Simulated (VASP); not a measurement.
BaZrO3, 5 atoms in the cell. The structure is cubic, space group Pm-3m (No. 221). Conventional cell: a = 4.084 Å, b = 4.084 Å, c = 4.084 Å, α = 90.00°, β = 90.00°, γ = 90.00°. Within 3.8 Å of Ba (site symmetry m-3m) lie 12 O at 2.89 Å and 8 Zr at 3.54 Å. Within 2.7 Å of Zr (site symmetry m-3m) lie 6 O at 2.04 Å. O (site symmetry 4/mmm) has 2 Zr at 2.04 Å within 2.7 Å. 

```yaml
Program: VASP 6.6.1
Task: single point
Functional: PBE
Potentials_or_basis: VASP PAW PBE potentials, release 64 (Ba_sv, Zr_sv, O_h)
Cutoff: 1340 eV
k_mesh: 6 × 6 × 6
Occupations: gaussian, width 0.01 eV
Spin: no spin polarisation
Dipole_correction: no
Further_INCAR_settings: ALGO = Normal; EDIFF = 1e-06; NBANDS = 28
```

Potentials or basis: VASP PAW PBE potentials, release 64 (Ba_sv, Zr_sv, O_h).

The run is started by

```bash
$ cat potpaw_PBE.64/Ba_sv/POTCAR potpaw_PBE.64/Zr_sv/POTCAR potpaw_PBE.64/O_h/POTCAR > POTCAR
$ mpirun -np 1 vasp_std > vasp.out
```

Hardware: 1 thread of AMD EPYC 9R45 96-Core Processor (Zen 5), on a shared host.

Task: Estimate the wall time of this run.

Result: It took 92 s on 1 thread of AMD EPYC 9R45 96-Core Processor (Zen 5), on a shared host, peak memory 0.41 GiB. Counts: scf iterations 15, k points 20.
